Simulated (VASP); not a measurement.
A run of VASP 6.6.1 is set up as follows.

INCAR

```
  PREC = Accurate
  ENCUT = 400
  EDIFF = 1E-6
  ISMEAR = -1
  SIGMA = 0.05
  LREAL = F
  LASPH = T
  NELM = 120
  ALGO = Normal
  ISIF = 2
  LWAVE = F
  LCHARG = F
  GGA = PE
  NBANDS = 37
  GGA_COMPAT = F
```

Contents of KPOINTS:

```
regular mesh
0
Gamma
  3 3 3
```

POSCAR

```
RuCl6
1.0
    6.1134174900      0.0000002900      0.0000000000
   -3.0567089900      5.2943747000      0.0000000000
    0.0000000000      0.0000000000      5.6423080000
Cl Ru
6 1
Direct
    0.2975460878      0.0353522227      0.4147520837
    0.2525519856      0.2455224650      0.9118724111
    0.0582086887      0.4532593779      0.3346327425
    0.7105819935     -0.0816965611      0.5416779800
    0.7663237350      0.7252682319      0.0475408290
   -0.0817363619      0.5339705223      0.7747662836
    0.0041663648      0.0795897576      0.2394197552
```

Potentials or basis: VASP PAW PBE potentials, release 64 (Cl, Ru_pv).

Command:

```sh
$ cat potpaw_PBE.64/Cl/POTCAR potpaw_PBE.64/Ru_pv/POTCAR > POTCAR
$ mpirun -np 1 vasp_std > vasp.out
```

(1) What does it give for the band gap on the k mesh?

(2) What does it give for the pressure?

Answers

(1) zero (bands 28 and 29 overlap by 0.02 eV).

(2) 2.1 GPa.

Caveat: the k points lie up to 0.40 Å⁻¹ apart.

Time and hardware: the PBE single point behind this (7 atoms in its input) took 51 s (wall time) on one MPI rank of Intel Xeon 8481C. The host was shared with other jobs, which can slow a run.
